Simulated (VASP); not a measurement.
# Ti2Zn (I4/mmm) in VASP: electric field gradients with LDA

Aim: the electric field gradients of Ti2Zn with LDA.

All numbers are computed with VASP 6.6.1; they aren't measurements. Logs are shortened: lines on timing, memory, paths and dates and some standing lists are left out, and cuts for length are marked.

**1. The cell of the first run**

Symmetry: I4/mmm, No. 139, tetragonal system. The conventional cell has a = 3.021 Å, b = 3.021 Å, c = 10.584 Å, α = 90.00°, β = 90.00°, γ = 90.00°. Within 3.6 Å of Ti (site symmetry 4mm) lie 5 Zn at 2.75 to 3.56 Å and 9 Ti at 2.81 to 3.47 Å. Within 3.6 Å of Zn (site symmetry 4/mmm) lie 10 Ti at 2.75 to 3.56 Å and 4 Zn at 3.02 Å.

**2. Electric field gradients, LDA**

File INCAR:

```
PREC = Accurate ; ENCUT = 520
EDIFF = 1E-8 ; ISMEAR = -1
SIGMA = 0.05 ; LREAL = F
LASPH = T ; NELM = 100
ALGO = Normal ; ISIF = 2
LWAVE = F ; LCHARG = F
GGA = CA ; LEFG = T
NBANDS = 25
```

File KPOINTS:

```
Automatic mesh
0
Gamma
  14 14 14
```

File POSCAR:

```
Ti2Zn
1.0
   -1.5105126600      1.5105126600      5.2921710000
    1.5105126600     -1.5105126600      5.2921710000
    1.5105126600      1.5105126600     -5.2921710000
Ti Zn
2 1
Direct
    0.6637399800      0.6637399800      0.0000000000
    0.3362600200      0.3362600200      0.0000000000
    0.0000000000      0.0000000000      0.0000000000
```

Potentials or basis: VASP PAW LDA potentials, release 64 (Ti_sv, Zn).

Run with:

```console
> cat potpaw_LDA.64/Ti_sv/POTCAR potpaw_LDA.64/Zn/POTCAR > POTCAR
> mpirun -np 1 vasp_std > vasp.out
```

OUTCAR:

```text
PREC = Accurate
   ENCUT = 520
   EDIFF = 1E-8
   ISMEAR = -1
   LREAL = F
   LASPH = T
   NELM = 100
   ISIF = 2
   GGA = CA

 ion  position               nearest neighbor table
   1  0.664  0.664  0.000-   3 2.75   3 2.75   3 2.75   3 2.75   2 2.81   2 2.81   2 2.81   2 2.81

   2  0.336  0.336  0.000-   3 2.75   3 2.75   3 2.75   3 2.75   1 2.81   1 2.81   1 2.81   1 2.81

   3  0.000  0.000  0.000-   1 2.75   1 2.75   1 2.75   2 2.75   1 2.75   2 2.75   2 2.75   2 2.75

  LATTYP: Found a body centered tetragonal cell.
 ALAT       =     3.0210253200
 C/A-ratio  =     3.5035595134

  Lattice vectors:

 A1 = (  -1.5105126600,   1.5105126600,   5.2921710000)
 A2 = (   1.5105126600,  -1.5105126600,   5.2921710000)
 A3 = (   1.5105126600,   1.5105126600,  -5.2921710000)

Analysis of symmetry for initial positions (statically):
=====================================================================
 Subroutine PRICEL returns:
 Original cell was already a primitive cell.

 Routine SETGRP: Setting up the symmetry group for a
 body centered tetragonal supercell.

 Subroutine GETGRP returns: Found 16 space group operations
 (whereof 16 operations were pure point group operations)
 out of a pool of 16 trial point group operations.

The static configuration has the point symmetry D_4h.

Analysis of symmetry for dynamics (positions and initial velocities):
=====================================================================
 Subroutine PRICEL returns:
 Original cell was already a primitive cell.

 Routine SETGRP: Setting up the symmetry group for a
 body centered tetragonal supercell.

 Subroutine GETGRP returns: Found 16 space group operations
 (whereof 16 operations were pure point group operations)
 out of a pool of 16 trial point group operations.

The dynamic configuration has the point symmetry D_4h.

 Subroutine INISYM returns: Found 16 space group operations
 (whereof 16 operations are pure point group operations),
 and found     1 'primitive' translations

----------------------------------------------------------------------------------------

                                     Primitive cell

  volume of cell :      48.2995

  direct lattice vectors                    reciprocal lattice vectors
    -1.510512660  1.510512660  5.292171000     0.000000000  0.331013445  0.094479184
     1.510512660 -1.510512660  5.292171000     0.331013445  0.000000000  0.094479184
     1.510512660  1.510512660 -5.292171000     0.331013445  0.331013445  0.000000000

  length of vectors
     5.707045723  5.707045723  5.707045723     0.344232795  0.344232795  0.468123704

  position of ions in fractional coordinates (direct lattice)
     0.663739980  0.663739980  0.000000000
     0.336260020  0.336260020  0.000000000
     0.000000000  0.000000000  0.000000000

  ion indices of the primitive-cell ions
   primitive index   ion index
                 1           1
                 2           2
                 3           3

----------------------------------------------------------------------------------------

 KPOINTS: Automatic mesh

Automatic generation of k-mesh.
 Grid dimensions read from file:
 generate k-points for:   14   14   14

 Generating k-lattice:

  Cartesian coordinates                     Fractional coordinates (reciprocal lattice)
     0.000000000  0.023643818  0.006748513     0.071428571 -0.000000000  0.000000000
     0.023643818  0.000000000  0.006748513    -0.000000000  0.071428571  0.000000000
     0.023643818  0.023643818  0.000000000     0.000000000  0.000000000  0.071428571

  Length of vectors
     0.024588057  0.024588057  0.033437407

  Shift w.r.t. Gamma in fractional coordinates (k-lattice)
     0.000000000  0.000000000  0.000000000

 Subroutine IBZKPT returns following result:
 ===========================================

 Found    244 irreducible k-points:

 Following reciprocal coordinates:
            Coordinates               Weight
  0.000000  0.000000  0.000000      1.000000
  0.071429  0.000000 -0.000000      8.000000
  0.142857  0.000000 -0.000000      8.000000
  0.214286 -0.000000  0.000000      8.000000
  0.285714 -0.000000  0.000000      8.000000
  0.357143  0.000000  0.000000      8.000000
[... 16 lines left out ...]
  0.214286  0.142857  0.000000     16.000000
  0.285714  0.142857  0.000000     16.000000
 [... further k-points ...]
   k-points           NKPTS =    244   k-points in BZ     NKDIM =    244   number of bands    NBANDS=     25
   number of dos      NEDOS =    301   number of ions     NIONS =      3
   total plane-waves  NPLWV =  74088
   dimension x,y,z NGX =    42 NGY =   42 NGZ =   42
   dimension x,y,z NGXF=    84 NGYF=   84 NGZF=   84
   ions per type =               2   1
   NGX,Y,Z   is equivalent  to a cutoff of  12.23, 12.23, 12.23 a.u.
   NGXF,Y,Z  is equivalent  to a cutoff of  24.47, 24.47, 24.47 a.u.
 SYSTEM =  unknown system
   PREC   = accura    normal or accurate (medium, high low for compatibility)
   ISTART =      0    job   : 0-new  1-cont  2-samecut
   ICHARG =      2    charge: 1-file 2-atom 10-const
   ISPIN  =      1    spin polarized calculation?
   LNONCOLLINEAR =      F non collinear calculations
   LSORBIT =      F    spin-orbit coupling
   LASPH  =      T    aspherical Exc in radial PAW
   ENCUT  =  520.0 eV  38.22 Ry    6.18 a.u.  10.61 10.61 10.61*2*pi/ulx,y,z
   NELM   =    100;   NELMIN=  2; NELMDL= -5     # of ELM steps
   EDIFF  = 0.1E-07   stopping-criterion for ELM
   LREAL  =      F    real-space projection
   EDIFFG = 0.1E-06   stopping-criterion for IOM
   NSW    =      0    number of steps for IOM
   IBRION =     -1    ionic relax: 0-MD 1-quasi-New 2-CG
   NFREE  =      0    steps in history (QN), initial steepest desc. (CG)
   ISIF   =      2    stress and relaxation
   ISYM   =      2    0-nonsym 1-usesym 2-fastsym
   POTIM  = 0.5000    time-step for ionic-motion
   TEBEG  =    0.0;   TEEND  =   0.0 temperature during run
   PSTRESS=    0.0 pullay stress
   NELECT =      36.0000    total number of electrons
   NUPDOWN=      -1.0000    fix difference up-down
   EMIN   =  10.00;   EMAX   =-10.00  energy-range for DOS
   EFERMI =   0.00;   METHOD = LEGACY
   ISMEAR =    -1;   SIGMA  =   0.05  broadening in eV -4-tet -1-fermi 0-gaus
   EFERMI_NEDOS =   21; number of points for ismear=-14 and -15
   IALGO  =     38    algorithm
   IMIX   =      4    mixing-type and parameters
     AMIX     =   0.40;   BMIX     =  1.00
     AMIX_MAG =   1.60;   BMIX_MAG =  1.00
  volume/ion in A,a.u.               =      16.10       108.65
  Fermi-wavevector in a.u.,A,eV,Ry     =   1.484322  2.804962 29.976517  2.203212
  Thomas-Fermi vector in A             =   2.597873
   LORBIT       =      0    0 simple, 1 ext, 2 COOP (PROOUT), +10 PAW based schemes
   GGA     = CA    functional components
   LHFCALC =     F    Hartree Fock is set to
   AEXX    =    0.0000 exact exchange contribution
   IVDW    =     0    specifies the selected vdW correction
   LEPSILON=     F    determine dielectric tensor
   LRPA    =     F    only Hartree local field effects (RPA)
 non-spin polarized calculation
  energy-cutoff  :      520.00
  volume of cell :       48.30
 maximum number of plane-waves:      1323
   NGX = 21   NGY = 21   NGZ = 21

 number of electron      36.0000006 magnetization

 Free energy of the ion-electron system (eV)
  ---------------------------------------------------
  ext. energy  EPLUGINS =         0.00000000
  ---------------------------------------------------
  free energy    TOTEN  =       -19.42480249 eV

  energy without entropy =      -19.39849667  energy(sigma->0) =      -19.41164958

 E-fermi :   6.6288     XC(G=0): -11.9983

 val. band max:        6.6286662503   @ k =  -0.2857  -0.2857   0.0714
 cond. band min:       6.6319043833   @ k =  -0.3571  -0.4286   0.2143
 fundamental gap:      0.0032381330
 Fermi energy:         6.6287749446

 k-point     1 :       0.0000    0.0000    0.0000
  band No.  band energies     occupation
      1     -49.6095      2.00000
      2     -49.4834      2.00000
      3     -26.3800      2.00000
      4     -26.1390      2.00000
      5     -26.1390      2.00000
      6     -26.0013      2.00000
[... 17 lines left out ...]
     24       8.8298      0.00000
     25       8.8476      0.00000
[... 621 lines left out ...]
      3     -26.3651      2.00000
      4     -26.3220      2.00000
      5     -26.1582      2.00000
      6     -26.0656      2.00000
[... 17 lines left out ...]
     24       9.2660      0.00000
     25       9.8837      0.00000

 [... further k-points ...]
[... 5 lines left out ...]
  --------------------------------------------------------------------------------------
  -------------------------------------------------------------------------------------
  Total       -2.1980362     -2.1980362     -1.9453587      0.0000000      0.0000000      0.0000000
  in kB      -72.9126395    -72.9126395    -64.5308944      0.0000000      0.0000000      0.0000000
  external PRESSURE =     -70.1187245 kB  Pullay stress =       0.0000000 kB

 VOLUME and BASIS-vectors are now :
 -----------------------------------------------------------------------------
  energy-cutoff  :      520.00
  volume of cell :       48.30
      direct lattice vectors                 reciprocal lattice vectors
    -1.510512660  1.510512660  5.292171000     0.000000000  0.331013445  0.094479184
     1.510512660 -1.510512660  5.292171000     0.331013445  0.000000000  0.094479184
     1.510512660  1.510512660 -5.292171000     0.331013445  0.331013445  0.000000000

 POSITION                                       TOTAL-FORCE (eV/Angst)
 -----------------------------------------------------------------------------------
      0.00000      0.00000      7.02525        -0.000000     -0.000000      0.079267
      0.00000      0.00000      3.55909         0.000000      0.000000     -0.079267
      0.00000      0.00000      0.00000         0.000000      0.000000     -0.000000
 -----------------------------------------------------------------------------------
    total drift:                                0.000000     -0.000000      0.000000

  FREE ENERGIE OF THE ION-ELECTRON SYSTEM (eV)
  ---------------------------------------------------
  free  energy   TOTEN  =       -19.4248024889 eV

  energy  without entropy=      -19.3984966738  energy(sigma->0) =      -19.41164958

 Electric field gradients (V/A^2)
---------------------------------------------------------------------
 ion       V_xx      V_yy      V_zz      V_xy      V_xz      V_yz
---------------------------------------------------------------------
   1      -3.982    -3.982     7.964     0.001     0.000     0.000
   2      -3.982    -3.982     7.964     0.001     0.000     0.000
   3       8.140     8.140   -16.279     0.002     0.003     0.003
---------------------------------------------------------------------

 Electric field gradients after diagonalization (V/A^2)
 (convention: |V_zz| > |V_xx| > |V_yy|)
----------------------------------------------------------------------
 ion       V_xx      V_yy      V_zz     asymmetry (V_yy - V_xx)/ V_zz
----------------------------------------------------------------------
   1      -3.983    -3.981     7.964       0.000
   2      -3.983    -3.981     7.964       0.000
   3       8.141     8.138   -16.279       0.000
----------------------------------------------------------------------

           NMR quadrupolar parameters

 Cq : quadrupolar parameter    Cq=e*Q*V_zz/h
 eta: asymmetry parameters     (V_yy - V_xx)/ V_zz
 Q  : nuclear electric quadrupole moment in mb (millibarn)
----------------------------------------------------------------------
 ion       Cq(MHz)       eta       Q (mb)
----------------------------------------------------------------------
   1       0.019       0.000       1.000
   2       0.019       0.000       1.000
   3      -0.039       0.000       1.000
----------------------------------------------------------------------
```

Wall time 12 min (1 thread of Intel Xeon Platinum 8259CL at 2.50GHz (Skylake/Cascade Lake), shared host); peak memory 0.42 GiB.

What came out:

- Free energy: -19.4248 eV
- Pressure: -7.0 GPa
- Largest force: 0.079 eV/Å
- Band gap on the k mesh: zero (bands 18 and 19 overlap by 0.85 eV)
- Largest electric field gradient by atom: Ti +8.0; Zn -16.3 V/Å²

Forces in eV/Å, atoms in the order of the input:
```
Ti   0.000  0.000  0.079
Ti   0.000  0.000 -0.079
Zn   0.000  0.000  0.000
```

Levels at points of the mesh, in eV from the Fermi level:
```tsv
k point	band 15	band 16	band 17	band 18	band 19	band 20	band 21	band 22
(0.00, 0.00, 0.00)	-3.16	-1.60	-1.43	0.38	1.10	1.10	1.99	2.00
(0.50, 0.00, 0.00)	-3.39	-1.67	-0.87	-0.18	0.59	0.61	0.65	0.72
(0.50, 0.50, 0.00)	-2.21	-1.92	-1.33	-0.84	0.82	1.16	1.90	2.70
(0.50, 0.50, 0.50)	-5.05	-1.41	-1.41	0.41	0.71	0.71	1.98	2.42
```

Electric field gradients, principal values (V/Å²):
```tsv
atom	least	middle	greatest (by size)
1 Ti	-3.981	-3.983	7.964
2 Ti	-3.981	-3.983	7.964
3 Zn	8.138	8.141	-16.279
```

Caveat: the cell stands under tension; without QUAD_EFG the Cq values of the log hold for a quadrupole moment of 1 mb, not for the nuclei.
